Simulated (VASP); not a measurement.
Here is a VASP 6.6.1 calculation.

INCAR

```
SYSTEM = SiO
PREC     = Accurate       ! precision mode
ENCUT    = 520            ! plane-wave cutoff, eV
EDIFF    = 1E-6           ! SCF threshold, eV
ISMEAR   = 0              ! smearing method
SIGMA    = 0.1            ! smearing width, eV
LREAL    = .False.        ! projectors in reciprocal space
LASPH    = .True.         ! aspherical terms in the spheres
NELM     = 80             ! most SCF steps
ALGO     = Normal         ! electronic algorithm
ISIF     = 2              ! what is computed and relaxed
LWAVE    = .False.        ! write WAVECAR
LCHARG   = .False.        ! write CHGCAR
GGA      = PE             ! functional
NBANDS   = 18             ! bands
```

KPOINTS

```
Automatic mesh
0
Gamma
  6 6 2
  0 0 0
```

POSCAR

```
SiO
1.0
    3.4310848335      0.0000000000      0.0000000000
   -1.7155424168      2.9714066283      0.0000000000
    0.0000000000      0.0000000000      6.7933270880
Si O
2 2
Direct
    0.3333333333      0.6666666667      0.2500000000
    0.6666666667      0.3333333333      0.7500000000
    0.3333333333      0.6666666667      0.7500000000
    0.6666666667      0.3333333333      0.2500000000
```

Potentials or basis: VASP PAW PBE potentials, release 64 (Si, O).

Launch:

```console
$ cat potpaw_PBE.64/Si/POTCAR potpaw_PBE.64/O/POTCAR > POTCAR
$ mpirun -np 1 vasp_std > vasp.out
```

Task: Estimate the band gap on the k mesh.

Result: 0.13 eV (least direct gap 0.21 eV).

Task: What does it give for the pressure?

Result: 0.1 GPa.

Stress tensor (GPa, compression positive):
```
 0.18  0.00  0.00
 0.00  0.18  0.00
 0.00  0.00 -0.19
```

Caveat: the k points lie up to 0.46 Å⁻¹ apart. A k mesh can miss the band edges.

Run time: the PBE single point behind this (4 atoms in its input) needed 12 s of wall time on one MPI rank of Intel Xeon 6975P-C (Granite Rapids). The host was shared with other jobs, which can slow a run.
